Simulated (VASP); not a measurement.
# InSb (lda) (Imm2) in VASP: relaxation of the atoms with LDA

Aim: the relaxation of the atoms of InSb (lda) with LDA.

Program: VASP 6.6.1. These are calculated values, not measurements. Logs are shortened: lines on timing, memory, paths and dates and some standing lists are left out, and cuts for length are marked.

## Step 1: The cell of the first run

It takes space group Imm2 (No. 44, orthorhombic). Conventional cell: a = 4.531 Å, b = 4.607 Å, c = 6.515 Å, α = 90.00°, β = 90.00°, γ = 90.00°. Within 3.7 Å of In (site symmetry mm2) lie 4 Sb at 2.80 to 2.81 Å. Sb (site symmetry mm2) has 4 In at 2.80 to 2.81 Å within 3.7 Å.

## Step 2: Relaxation of the atoms, LDA (strained cell)

The input, INCAR:

```
SYSTEM = InSb
ALGO = Normal
EDIFF = 1E-7
EDIFFG = -0.002
ENCUT = 450
GGA = CA
GGA_COMPAT = .FALSE.
IBRION = 2
ISIF = 2
ISMEAR = 0
LASPH = .TRUE.
LCHARG = .FALSE.
LREAL = .FALSE.
LWAVE = .FALSE.
NELM = 120
NELMIN = 4
NSW = 60
PREC = Accurate
SIGMA = 0.1
```

The input, KPOINTS:

```
k-points
0
G
  10 10 10
  0 0 0
```

The input, POSCAR:

```
InSb
1.0
   -0.0268048575      3.2306953688      3.2575002263
    3.2306953688     -0.0268048575      3.2575002263
    3.2038905114      3.2038905114      0.0000000000
In Sb
1 1
Direct
   -0.0013156641     -0.0013156641      0.0013156641
    0.2513156641      0.2513156641      0.2486843359
```

Potentials or basis: VASP PAW LDA potentials, release 64 (In_d, Sb).

Launch:

```console
> cat potpaw_LDA.64/In_d/POTCAR potpaw_LDA.64/Sb/POTCAR > POTCAR
> mpirun -np 1 vasp_std > vasp.out
```

OUTCAR:

```text
SYSTEM = InSb
   EDIFF = 1E-7
   EDIFFG = -0.002
   ENCUT = 450
   GGA = CA
   IBRION = 2
   ISIF = 2
   ISMEAR = 0
   LASPH = .TRUE.
   LREAL = .FALSE.
   NELM = 120
   NELMIN = 4
   NSW = 60
   PREC = Accurate

 ion  position               nearest neighbor table
   1  0.999  0.999  0.001-   2 2.80   2 2.80   2 2.81   2 2.81
   2  0.251  0.251  0.249-   1 2.80   1 2.80   1 2.81   1 2.81

  LATTYP: Found a body centered orthorhombic cell.
 ALAT       =     4.5309854136
 B/A-ratio  =     1.0167326926
 C/A-ratio  =     1.4378771631

  Lattice vectors:

 A1 = (   0.0268048575,  -3.2306953688,  -3.2575002263)
 A2 = (  -0.0268048574,   3.2306953689,  -3.2575002263)
 A3 = (   3.2306953688,  -0.0268048575,   3.2575002263)

Analysis of symmetry for initial positions (statically):
=====================================================================
 Subroutine PRICEL returns:
 Original cell was already a primitive cell.

 Routine SETGRP: Setting up the symmetry group for a
 body centered orthorhombic supercell.

 Subroutine GETGRP returns: Found  4 space group operations
 (whereof  4 operations were pure point group operations)
 out of a pool of  8 trial point group operations.

The static configuration has the point symmetry C_2v.

Analysis of symmetry for dynamics (positions and initial velocities):
=====================================================================
 Subroutine PRICEL returns:
 Original cell was already a primitive cell.

 Routine SETGRP: Setting up the symmetry group for a
 body centered orthorhombic supercell.

 Subroutine GETGRP returns: Found  4 space group operations
 (whereof  4 operations were pure point group operations)
 out of a pool of  8 trial point group operations.

The dynamic configuration has the point symmetry C_2v.

 Subroutine INISYM returns: Found  4 space group operations
 (whereof  4 operations are pure point group operations),
 and found     1 'primitive' translations

----------------------------------------------------------------------------------------

                                     Primitive cell

  volume of cell :      67.9949

  direct lattice vectors                    reciprocal lattice vectors
    -0.026804858  3.230695369  3.257500226    -0.153491931  0.153491931  0.153491931
     3.230695369 -0.026804858  3.257500226     0.153491931 -0.153491931  0.153491931
     3.203890511  3.203890511  0.000000000     0.156060264  0.156060264 -0.153491931

  length of vectors
     4.587964559  4.587964559  4.530985414     0.265855823  0.265855823  0.268829658

  position of ions in fractional coordinates (direct lattice)
     0.998684336  0.998684336  0.001315664
     0.251315664  0.251315664  0.248684336

  ion indices of the primitive-cell ions
   primitive index   ion index
                 1           1
                 2           2

----------------------------------------------------------------------------------------

 KPOINTS: k-points

Automatic generation of k-mesh.
 Grid dimensions read from file:
 generate k-points for:   10   10   10

 Generating k-lattice:

  Cartesian coordinates                     Fractional coordinates (reciprocal lattice)
    -0.015349193  0.015349193  0.015349193     0.100000000 -0.000000000  0.000000000
     0.015349193 -0.015349193  0.015349193    -0.000000000  0.100000000  0.000000000
     0.015606026  0.015606026 -0.015349193     0.000000000  0.000000000  0.100000000

  Length of vectors
     0.026585582  0.026585582  0.026882966

  Shift w.r.t. Gamma in fractional coordinates (k-lattice)
     0.000000000  0.000000000  0.000000000

 Subroutine IBZKPT returns following result:
[... 60 lines left out ...]
   NELECT =      18.0000    total number of electrons
   NUPDOWN=      -1.0000    fix difference up-down
   EMIN   =  10.00;   EMAX   =-10.00  energy-range for DOS
   EFERMI =   0.00;   METHOD = LEGACY
   ISMEAR =     0;   SIGMA  =   0.10  broadening in eV -4-tet -1-fermi 0-gaus
   EFERMI_NEDOS =   21; number of points for ismear=-14 and -15
   IALGO  =     38    algorithm
   IMIX   =      4    mixing-type and parameters
     AMIX     =   0.40;   BMIX     =  1.00
     AMIX_MAG =   1.60;   BMIX_MAG =  1.00
  volume/ion in A,a.u.               =      34.00       229.43
  Fermi-wavevector in a.u.,A,eV,Ry     =   1.051171  1.986426 15.033907  1.104961
  Thomas-Fermi vector in A             =   2.186204
   LORBIT       =      0    0 simple, 1 ext, 2 COOP (PROOUT), +10 PAW based schemes
   GGA     = CA    functional components
   LHFCALC =     F    Hartree Fock is set to
   AEXX    =    0.0000 exact exchange contribution
   IVDW    =     0    specifies the selected vdW correction
   LEPSILON=     F    determine dielectric tensor
   LRPA    =     F    only Hartree local field effects (RPA)
 conjugate gradient relaxation of ions
 non-spin polarized calculation
 Gauss-broadening in eV      SIGMA  =   0.10
  energy-cutoff  :      450.00
  volume of cell :       67.99
 maximum number of plane-waves:      1486
   NGX = 15   NGY = 15   NGZ = 15

--------------------------------------- Ionic step        1  -------------------------------------------

 number of electron      18.0000006 magnetization

 Free energy of the ion-electron system (eV)
  ---------------------------------------------------
  ext. energy  EPLUGINS =         0.00000000
  ---------------------------------------------------
  free energy    TOTEN  =        -8.21284559 eV

  energy without entropy =       -8.21267067  energy(sigma->0) =       -8.21275813

------------------------ aborting loop because EDIFF is reached ----------------------------------------

  FORCE on cell =-STRESS in cart. coord.  units (eV):
  Direction    XX          YY          ZZ          XY          YZ          ZX
  --------------------------------------------------------------------------------------
  -------------------------------------------------------------------------------------
  Total       -0.1811205     -0.1811205     -0.2868331      0.2109693      0.0000000      0.0000000
  in kB       -4.2677768     -4.2677768     -6.7587008      4.9711095      0.0000000      0.0000000
  external PRESSURE =      -5.0980848 kB  Pullay stress =       0.0000000 kB

 VOLUME and BASIS-vectors are now :
 -----------------------------------------------------------------------------
  energy-cutoff  :      450.00
  volume of cell :       67.99
      direct lattice vectors                 reciprocal lattice vectors
    -0.026804858  3.230695369  3.257500226    -0.153491931  0.153491931  0.153491931
     3.230695369 -0.026804858  3.257500226     0.153491931 -0.153491931  0.153491931
     3.203890511  3.203890511  0.000000000     0.156060264  0.156060264 -0.153491931

 POSITION                                       TOTAL-FORCE (eV/Angst)
 -----------------------------------------------------------------------------------
      3.20389      3.20389      6.50643         0.000000      0.000000     -0.006193
      1.60195      1.60195      1.63732        -0.000000     -0.000000      0.006193
 -----------------------------------------------------------------------------------
    total drift:                                0.000000      0.000000      0.000750

  FREE ENERGIE OF THE ION-ELECTRON SYSTEM (eV)
  ---------------------------------------------------
  free  energy   TOTEN  =        -8.2128455900 eV

  energy  without entropy=       -8.2126706707  energy(sigma->0) =       -8.21275813

--------------------------------------- Ionic step        2  -------------------------------------------

 number of electron      18.0000006 magnetization

 Free energy of the ion-electron system (eV)
  ---------------------------------------------------
  ext. energy  EPLUGINS =         0.00000000
  ---------------------------------------------------
  free energy    TOTEN  =        -8.21284805 eV

  energy without entropy =       -8.21267375  energy(sigma->0) =       -8.21276090

 E-fermi :   4.9464     XC(G=0):  -8.9927

 val. band max:        4.8621356575   @ k =   0.0000   0.0000   0.0000
 cond. band min:       4.9621044322   @ k =   0.0000   0.0000   0.0000
 fundamental gap:      0.0999687747
 Fermi energy:         4.9464103913

 k-point     1 :       0.0000    0.0000    0.0000
  band No.  band energies     occupation
      1      -9.6699      2.00000
      2      -9.6686      2.00000
      3      -9.6681      2.00000
      4      -9.5821      2.00000
      5      -9.5814      2.00000
      6      -5.8830      2.00000
      7       4.5144      2.00000
      8       4.8453      1.84721
      9       4.8621      1.76667
     10       4.9621      0.82435
     11       7.7305      0.00000
     12       7.8171      0.00000
     13       7.8574      0.00000
[... 354 lines left out ...]
  band No.  band energies     occupation
      1      -9.7347      2.00000
      2      -9.6351      2.00000
      3      -9.6339      2.00000
      4      -9.5950      2.00000
      5      -9.5757      2.00000
      6      -4.5264      2.00000
      7      -0.1758      2.00000
      8       2.6755      2.00000
      9       3.0778      2.00000
     10       6.4060      0.00000
     11       7.0600      0.00000
     12      10.6519      0.00000
     13      11.2087      0.00000

 [... further k-points ...]

------------------------ aborting loop because EDIFF is reached ----------------------------------------

  FORCE on cell =-STRESS in cart. coord.  units (eV):
  Direction    XX          YY          ZZ          XY          YZ          ZX
  --------------------------------------------------------------------------------------
  -------------------------------------------------------------------------------------
  Total       -0.1777452     -0.1777452     -0.2835195      0.2066360      0.0000000      0.0000000
  in kB       -4.1882440     -4.1882440     -6.6806222      4.8690030      0.0000000      0.0000000
  external PRESSURE =      -5.0190367 kB  Pullay stress =       0.0000000 kB

 VOLUME and BASIS-vectors are now :
 -----------------------------------------------------------------------------
  energy-cutoff  :      450.00
  volume of cell :       67.99
      direct lattice vectors                 reciprocal lattice vectors
    -0.026804858  3.230695369  3.257500226    -0.153491931  0.153491931  0.153491931
     3.230695369 -0.026804858  3.257500226     0.153491931 -0.153491931  0.153491931
     3.203890511  3.203890511  0.000000000     0.156060264  0.156060264 -0.153491931

 POSITION                                       TOTAL-FORCE (eV/Angst)
 -----------------------------------------------------------------------------------
      3.20389      3.20389      6.50613         0.000000      0.000000     -0.001830
      1.60195      1.60195      1.63762        -0.000000     -0.000000      0.001830
 -----------------------------------------------------------------------------------
    total drift:                                0.000000      0.000000      0.001395

  FREE ENERGIE OF THE ION-ELECTRON SYSTEM (eV)
  ---------------------------------------------------
  free  energy   TOTEN  =        -8.2128480483 eV

  energy  without entropy=       -8.2126737513  energy(sigma->0) =       -8.21276090

 reached required accuracy - stopping structural energy minimisation
```

Wall time 87 s (1 thread of Intel Xeon 6975P-C, shared host); peak memory 0.26 GiB.

What came out:

```yaml
Free_energy: -8.2128 eV
Energy_gained_by_relaxing: 0.0 meV/atom
Ionic_steps: 2
Pressure_after_relaxing: -0.5 GPa
Band_gap_on_the_k_mesh: 0.10 eV, direct
```

Stress tensor (GPa, compression positive):
```
-0.42  0.49  0.00
 0.49 -0.42  0.00
 0.00  0.00 -0.67
```

Final structure:
```xyz
2
Lattice="-0.0268 3.2307 3.2575 3.2307 -0.0268 3.2575 3.2039 3.2039 0.0000" Properties=species:S:1:pos:R:3 pbc="T T T"
In    3.2039    3.2039    6.5061
Sb    1.6019    1.6019    1.6376
```

Caveat: the cell differs from its parent crystal (strained cell); spin-orbit coupling is left out, which moves the levels of the heavy elements. A k mesh can miss the band edges.
